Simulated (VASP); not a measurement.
# Rh6I in VASP: single point with PBE+D3(BJ)

Aim: the single point of Rh6I with PBE+D3(BJ).

Program: VASP 6.6.1. These are calculated values, not measurements. Logs are shortened: lines on timing, memory, paths and dates and some standing lists are left out, and cuts for length are marked.

## Step 1: The cell of the first run

The cell holds a slab with vacuum, 14 atoms: a = 5.365 Å, b = 5.365 Å, c = 25.144 Å, α = 90.00°, β = 90.00°, γ = 120.00°.

## Step 2: Single point, PBE+D3(BJ)

The input, INCAR:

```
SYSTEM = Rh6I
PREC     = Accurate       ! precision mode
ENCUT    = 400            ! plane-wave cutoff, eV
EDIFF    = 1E-6           ! SCF threshold, eV
ISMEAR   = 0              ! smearing method
SIGMA    = 0.1            ! smearing width, eV
LREAL    = .False.        ! projectors in reciprocal space
LASPH    = .True.         ! aspherical terms in the spheres
NELM     = 120            ! most SCF steps
ALGO     = Normal         ! electronic algorithm
ISIF     = 2              ! what is computed and relaxed
LWAVE    = .False.        ! write WAVECAR
LCHARG   = .True.         ! write CHGCAR
LDIPOL   = .True.       
IDIPOL   = 3            
DIPOL    = 0.5 0.5 0.431
GGA      = PE             ! functional
IVDW     = 12             ! dispersion correction
LELF     = .True.         ! ELF
LVHAR    = .True.       
LVACPOTAV= .True.       
NBANDS   = 110            ! bands
GGA_COMPAT= .False.      
NELMDL   = -8
```

The input, KPOINTS:

```
Automatic mesh
0
Gamma
  4 4 1
  0 0 0
```

The input, POSCAR:

```
Rh6I
1.0
    5.3647950069      0.0000000000      0.0000000000
   -2.6823975034      4.6460487620      0.0000000000
    0.0000000000      0.0000000000     25.1443367805
Rh I
12 2
Direct
    0.3333333333      0.1666666667      0.3181630945
    0.3333333333      0.6666666667      0.3181630945
    0.8333333333      0.1666666667      0.3181630945
    0.8333333333      0.6666666667      0.3181630945
    0.6666833234      0.3333666469      0.4053425898
    0.6689785545      0.8345016526      0.4041310451
    0.1654654966      0.3309309932      0.4041397298
    0.1655230981      0.8345016526      0.4041310451
   -0.0045446260      0.4977782377      0.4891136121
    0.0000371806      0.0000743613      0.4961737306
    0.5023228637      0.4977782377      0.4891136121
    0.5022896768      0.0045793536      0.4891128253
    0.3333467725      0.6666935449      0.5711106921
   -0.0000068454     -0.0000136908      0.6081598467
```

Potentials or basis: VASP PAW PBE potentials, release 64 (Rh_pv, I).

Launch:

```sh
> cat potpaw_PBE.64/Rh_pv/POTCAR potpaw_PBE.64/I/POTCAR > POTCAR
> mpirun -np 1 vasp_std > vasp.out
```

OUTCAR:

```text
SYSTEM = Rh6I
   PREC = Accurate
   ENCUT = 400
   EDIFF = 1E-6
   ISMEAR = 0
   LREAL = .False.
   LASPH = .True.
   NELM = 120
   ISIF = 2
   GGA = PE
   IVDW = 12
   NELMDL = -8
 IVDW          = 12

 ion  position               nearest neighbor table
   1  0.333  0.167  0.318-   8 2.66   7 2.66   2 2.68   2 2.68   4 2.68   4 2.68   3 2.68   3 2.68
                             5 2.68
   2  0.333  0.667  0.318-   8 2.67   6 2.67   7 2.67   1 2.68   1 2.68   3 2.68   3 2.68   4 2.68
                             4 2.68
   3  0.833  0.167  0.318-   6 2.66   7 2.66   4 2.68   4 2.68   2 2.68   2 2.68   1 2.68   1 2.68
                             5 2.68
   4  0.833  0.667  0.318-   6 2.66   8 2.66   3 2.68   3 2.68   1 2.68   1 2.68   2 2.68   2 2.68
                             5 2.68
   5  0.667  0.333  0.405-  11 2.60   9 2.60  12 2.60   6 2.68   8 2.68   7 2.68   7 2.68   8 2.68
                             6 2.68   4 2.68   3 2.68   1 2.68
   6  0.669  0.835  0.404-  11 2.65  12 2.65   3 2.66   4 2.66   7 2.66   8 2.66   2 2.67   5 2.68
                             5 2.68   8 2.70   7 2.70  10 2.78
   7  0.165  0.331  0.404-   9 2.65  11 2.65   1 2.66   3 2.66   8 2.66   6 2.66   2 2.67   5 2.68
                             5 2.68   8 2.70   6 2.70  10 2.78
   8  0.166  0.835  0.404-   9 2.65  12 2.65   1 2.66   4 2.66   7 2.66   6 2.66   2 2.67   5 2.68
                             5 2.68   6 2.70   7 2.70  10 2.78
   9  0.995  0.498  0.489-  13 2.59   5 2.60  11 2.65  12 2.65   8 2.65   7 2.65  10 2.69  10 2.69
                            12 2.72  11 2.72
  10  0.000  0.000  0.496-   9 2.69  11 2.69  12 2.69  12 2.69  11 2.69   9 2.69   7 2.78   6 2.78
                             8 2.78  14 2.82
  11  0.502  0.498  0.489-  13 2.59   5 2.60   9 2.65  12 2.65   6 2.65   7 2.65  10 2.69  10 2.69
                            12 2.72   9 2.72
  12  0.502  0.005  0.489-  13 2.59   5 2.60  11 2.65   9 2.65   6 2.65   8 2.65  10 2.69  10 2.69
                            11 2.72   9 2.72
  13  0.333  0.667  0.571-  11 2.59   9 2.59  12 2.59  14 3.23  14 3.23  14 3.23
  14  1.000  1.000  0.608-  10 2.82  13 3.23  13 3.23  13 3.23

  LATTYP: Found a hexagonal cell.
 ALAT       =     5.3647950069
 C/A-ratio  =     4.6869147373

  Lattice vectors:

 A1 = (   5.3647950069,   0.0000000000,   0.0000000000)
 A2 = (  -2.6823975034,   4.6460487620,   0.0000000000)
 A3 = (   0.0000000000,   0.0000000000,  25.1443367805)

Analysis of symmetry for initial positions (statically):
=====================================================================
 Subroutine PRICEL returns:
 Original cell was already a primitive cell.
[... 150 lines left out ...]
  Fermi-wavevector in a.u.,A,eV,Ry     =   1.107430  2.092740 16.686209  1.226402
  Thomas-Fermi vector in A             =   2.243944
   LORBIT       =      0    0 simple, 1 ext, 2 COOP (PROOUT), +10 PAW based schemes
   GGA     = PE    functional components
   LHFCALC =     F    Hartree Fock is set to
   AEXX    =    0.0000 exact exchange contribution
   IVDW    =    12    specifies the selected vdW correction
   LEPSILON=     F    determine dielectric tensor
   LRPA    =     F    only Hartree local field effects (RPA)
 non-spin polarized calculation
 Gauss-broadening in eV      SIGMA  =   0.10
  energy-cutoff  :      400.00
  volume of cell :      626.73
 maximum number of plane-waves:     11392
 NGX is ok and might be reduce to    36

 dipolmoment           0.000000      0.000000      0.038542 electrons x Angstroem

 number of electron     194.0000041 magnetization

 dipolmoment           0.000000      0.000000     -0.041074 electrons x Angstroem

 Free energy of the ion-electron system (eV)
  ---------------------------------------------------
  ext. energy  EPLUGINS =         0.00000000
  ---------------------------------------------------
  free energy    TOTEN  =       -85.56335685 eV

  energy without entropy =      -85.46962944  energy(sigma->0) =      -85.51649314

 E-fermi :   0.7005     XC(G=0):  -5.3074

 val. band max:        0.6794935584   @ k =   0.2500   0.2500   0.0000
 cond. band min:       0.7242059393   @ k =   0.2500  -0.0000   0.0000
 fundamental gap:      0.0447123809
 Fermi energy:         0.7004664319

 k-point     1 :       0.0000    0.0000    0.0000
  band No.  band energies     occupation
      1     -46.4589      2.00000
      2     -46.4589      2.00000
      3     -46.4283      2.00000
      4     -46.4249      2.00000
      5     -46.2970      2.00000
      6     -46.2677      2.00000
[... 773 lines left out ...]
    108       1.6621      0.00000
    109       2.2201      0.00000
 [bands above 109 left out]

------------------------ aborting loop because EDIFF is reached ----------------------------------------

 Edisp (eV)   -6.41760

 E8    (eV) :    -2.9871

  FORCE on cell =-STRESS in cart. coord.  units (eV):
  Direction    XX          YY          ZZ          XY          YZ          ZX
  --------------------------------------------------------------------------------------
  -------------------------------------------------------------------------------------
  Total      -2.03926    -2.04043    -1.54665    -0.00000    -0.00146    -0.00000
  in kB      -5.21323    -5.21622    -3.95391    -0.00000    -0.00373    -0.00000
  external pressure =       -4.79 kB  Pullay stress =        0.00 kB

 VOLUME and BASIS-vectors are now :
 -----------------------------------------------------------------------------
  energy-cutoff  :      400.00
  volume of cell :      626.73
      direct lattice vectors                 reciprocal lattice vectors
     5.364795007  0.000000000  0.000000000     0.186400412  0.107618328  0.000000000
    -2.682397503  4.646048762  0.000000000     0.000000000  0.215236656  0.000000000
     0.000000000  0.000000000 25.144336781     0.000000000  0.000000000  0.039770387

 POSITION                                       TOTAL-FORCE (eV/Angst)
 -----------------------------------------------------------------------------------
      1.34120      0.77434      8.00000        -0.121822     -0.070393      0.009120
     -0.00000      3.09737      8.00000        -0.000000     -0.000549     -0.027016
      4.02360      0.77434      8.00000         0.121822     -0.070393      0.009120
      2.68240      3.09737      8.00000         0.000000      0.140709      0.008716
      2.68240      1.54884     10.19207        -0.000000     -0.000844     -0.013643
      1.35047      3.87714     10.16161         0.024068      0.012873     -0.003069
      0.00000      1.53752     10.16183        -0.000000     -0.022357     -0.003698
     -1.35047      3.87714     10.16161        -0.024068      0.012873     -0.003069
      4.00517      2.31270     12.29844         0.005416      0.001584      0.017676
     -0.00000      0.00035     12.47596        -0.000000     -0.001589     -0.003793
      1.35962      2.31270     12.29844        -0.005416      0.001584      0.017676
      2.68240      0.02128     12.29842        -0.000000     -0.003935      0.017571
      0.00000      3.09749     14.36020        -0.000000     -0.000295     -0.024828
      2.68240      4.64599     15.29178         0.000000      0.000731     -0.000763
 -----------------------------------------------------------------------------------
    total drift:                                0.000002     -0.000022     -0.002299

  FREE ENERGIE OF THE ION-ELECTRON SYSTEM (eV)
  ---------------------------------------------------
  free  energy   TOTEN  =       -91.9809592290 eV

  energy  without entropy=      -91.8872318238  energy(sigma->0) =      -91.93409553

 vacuum level on the upper side and lower side of the slab         5.418         5.716
```

OSZICAR:

```text
N       E                     dE             d eps       ncg     rms          rms(c)
DAV:   1     0.161303829791E+04    0.16130E+04   -0.10858E+05  2060   0.134E+03
DAV:   2    -0.203278795059E+02   -0.16334E+04   -0.15917E+04  1724   0.411E+02
DAV:   3    -0.886547102626E+02   -0.68327E+02   -0.63777E+02  1872   0.771E+01
DAV:   4    -0.911787189490E+02   -0.25240E+01   -0.24654E+01  1828   0.129E+01
[... 32 lines left out ...]
DAV:  37    -0.855633491499E+02   -0.11956E-04   -0.97931E-07  1026   0.211E-03    0.177E-03
DAV:  38    -0.855633511954E+02   -0.20455E-05   -0.93636E-08   882   0.803E-04    0.144E-03
DAV:  39    -0.855633536011E+02   -0.24057E-05   -0.67469E-08   882   0.659E-04    0.857E-04
DAV:  40    -0.855633562481E+02   -0.26470E-05   -0.17645E-07   928   0.107E-03    0.677E-04
DAV:  41    -0.855633568458E+02   -0.59773E-06   -0.51323E-08   856   0.622E-04
   1 F= -.91980959E+02 E0= -.91934096E+02  d E =-.937274E-01
```

stdout:

```text
POSCAR found type information on POSCAR RhI
 POSCAR found :  2 types and      14 ions
 scaLAPACK will be used
 LDA part: xc-table for (Slater+PW92), standard interpolation
 POSCAR, INCAR and KPOINTS ok, starting setup
 FFT: planning ... GRIDC
 FFT: planning ... GRID_SOFT
 FFT: planning ... GRID
 WAVECAR not read
 entering main loop
 -----------------------------------------------------------------------------
|                                                                             |
|           W    W    AA    RRRRR   N    N  II  N    N   GGGG   !!!           |
|           W    W   A  A   R    R  NN   N  II  NN   N  G    G  !!!           |
|           W    W  A    A  R    R  N N  N  II  N N  N  G       !!!           |
|           W WW W  AAAAAA  RRRRR   N  N N  II  N  N N  G  GGG   !            |
|           WW  WW  A    A  R   R   N   NN  II  N   NN  G    G                |
|           W    W  A    A  R    R  N    N  II  N    N   GGGG   !!!           |
|                                                                             |
|     Did not find any points to average over, which means that no vacuum     |
|     field-free region was found. Please increase the size of  your cell     |
|     in the dimension of the dipole correction to obtain accurate            |
|     workfunction values.                                                    |
|                                                                             |
 -----------------------------------------------------------------------------
```

Wall time 33 min (1 thread of Intel Xeon 8259CL, shared host); peak memory 0.6 GiB.

What came out:

| Property | Result |
| --- | --- |
| Free energy | -91.9810 eV |
| Largest force | 0.141 eV/Å |
| Band gap on the k mesh | zero (bands 97 and 98 overlap by 0.96 eV) |
| Dispersion energy per atom | -0.458 eV |

Forces in eV/Å, atoms in the order of the input:
```
Rh  -0.122 -0.070  0.009
Rh   0.000 -0.001 -0.027
Rh   0.122 -0.070  0.009
Rh   0.000  0.141  0.009
Rh   0.000 -0.001 -0.014
Rh   0.024  0.013 -0.003
Rh   0.000 -0.022 -0.004
Rh  -0.024  0.013 -0.003
Rh   0.005  0.002  0.018
Rh   0.000 -0.002 -0.004
Rh  -0.005  0.002  0.018
Rh   0.000 -0.004  0.018
I    0.000  0.000 -0.025
I    0.000  0.001 -0.001
```

Levels at points of the mesh, in eV from the Fermi level:
```
           k point  band 94  band 95  band 96  band 97  band 98  band 99  band 100  band 101  band 102  band 103
(0.00, 0.00, 0.00)     0.32     0.38     0.54     0.54     0.57     0.61      0.61      0.67      0.82      0.82
(0.50, 0.00, 0.00)    -0.86    -0.66    -0.62    -0.48    -0.42    -0.26     -0.18      0.37      0.37      0.39
(0.00, 0.50, 0.00)    -0.86    -0.66    -0.62    -0.48    -0.42    -0.26     -0.18      0.37      0.37      0.39
```

Caveat: spin-orbit coupling is left out, which moves the levels of the heavy elements.

The gap in the log of VASP goes by the Fermi energy; the results here count the filled bands.